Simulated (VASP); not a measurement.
Wanted: the native input for a VASP 6.6.1 run.

| Item | Value |
| --- | --- |
| Task | single point |
| Functional | PBE |
| Dispersion | D4 |
| Potentials or basis | VASP PAW PBE potentials, release 64 (Ge_d) |
| Cutoff | 410 eV |
| k mesh | 12 × 12 × 1 |
| Occupations | gaussian, width 0.04 eV |
| Spin | no spin polarisation |
| Dipole correction | yes |
| Further INCAR settings | ALGO = Normal; EDIFF = 1e-06; NBANDS = 21; NELMDL = -8 |

The structure of Ge lies in POSCAR:

```
Ge
1.0
    4.0370757591      0.0000000000      0.0000000000
   -2.0185378796      3.4962101644      0.0000000000
    0.0000000000      0.0000000000     20.5300000000
Ge
2
Direct
    0.3333333333      0.6666666667      0.3683908866
    0.6666666667      0.3333333333      0.4034771430
```

These files were run (other wordings do the same):

INCAR

```
SYSTEM = Ge
ALGO     = Normal         ! electronic algorithm
DIPOL    = 0.5 0.5 0.386
EDIFF    = 1E-6           ! SCF threshold, eV
ENCUT    = 410            ! plane-wave cutoff, eV
GGA      = PE             ! functional
GGA_COMPAT= .FALSE.      
IDIPOL   = 3            
ISIF     = 2              ! what is computed and relaxed
ISMEAR   = 0              ! smearing method
IVDW     = 13             ! dispersion correction
LASPH    = .TRUE.         ! aspherical terms in the spheres
LCHARG   = .TRUE.         ! write CHGCAR
LDIPOL   = .TRUE.       
LELF     = .TRUE.         ! ELF
LREAL    = .FALSE.        ! projectors in reciprocal space
LVACPOTAV= .TRUE.       
LVHAR    = .TRUE.       
LWAVE    = .FALSE.        ! write WAVECAR
NBANDS   = 21             ! bands
NELM     = 120            ! most SCF steps
NELMDL   = -8           
PREC     = Accurate       ! precision mode
SIGMA    = 0.04           ! smearing width, eV
```

KPOINTS

```
k-points
0
G
  12 12 1
  0 0 0
```

Potentials or basis: VASP PAW PBE potentials, release 64 (Ge_d).

The run is started by

```console
$ cat potpaw_PBE.64/Ge_d/POTCAR > POTCAR
$ mpirun -np 1 vasp_std > vasp.out
```

Results of the run:

```
Largest force              : 0.171 eV/Å
Band gap on the k mesh     : zero (filled and empty bands touch)
Dispersion energy per atom : -0.179 eV
```

Run time: 2.9 min on 1 thread of Intel Xeon 8481C, on a shared host, peak memory 0.34 GiB.
